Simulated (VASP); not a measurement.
Wanted: the native input for a VASP 6.6.1 run.

* Task: single point
* Functional: PBEsol
* Potentials or basis: VASP PAW PBE potentials, release 64 (Al)
* Cutoff: 400 eV
* k mesh: 15 × 15 × 1
* Occupations: methfessel-paxton, width 0.1 eV
* Spin: no spin polarisation
* Dipole correction: yes
* Further INCAR settings: ALGO = Normal; EDIFF = 1e-06; NBANDS = 14; NELMDL = -8

The structure of Al lies in POSCAR:

```
Al
1.0
    2.9261087191      0.0000000000      0.0000000000
   -1.4630543596      2.5340844850      0.0000000000
    0.0000000000      0.0000000000     29.6040166099
Al
4
Direct
    0.6666666667      0.3333333333      0.5691683886
    0.3333333333      0.6666666667      0.6452663542
    0.0000000000      0.0000000000      0.7192277314
    0.6666666667      0.3333333333      0.7946217587
```

One way to write it, as run:

INCAR

```
PREC = Accurate
ENCUT = 400
EDIFF = 1E-6
ISMEAR = 1
SIGMA = 0.1
LREAL = F
LASPH = T
NELM = 120
ALGO = Normal
ISIF = 2
LWAVE = F
LCHARG = F
LDIPOL = T
IDIPOL = 3
DIPOL = 0.5 0.5 0.682
GGA = PS
NBANDS = 14
GGA_COMPAT = F
NELMDL = -8
```

KPOINTS

```
Automatic mesh
0
Gamma
  15 15 1
```

Potentials or basis: VASP PAW PBE potentials, release 64 (Al).

Run with:

```sh
$ cat potpaw_PBE.64/Al/POTCAR > POTCAR
$ mpirun -np 1 vasp_std > vasp.out
```

It gave:

```json
{
  "Largest force": "0.135 eV/Å",
  "Band gap on the k mesh": "zero (bands 6 and 7 overlap by 1.90 eV)"
}
```

Caveat: the PAW data sets were made with another functional, which shifts forces and pressure a little.

It took 3.3 min on 1 thread of Intel Xeon 8481C, with other jobs on the host, peak memory 0.27 GiB.
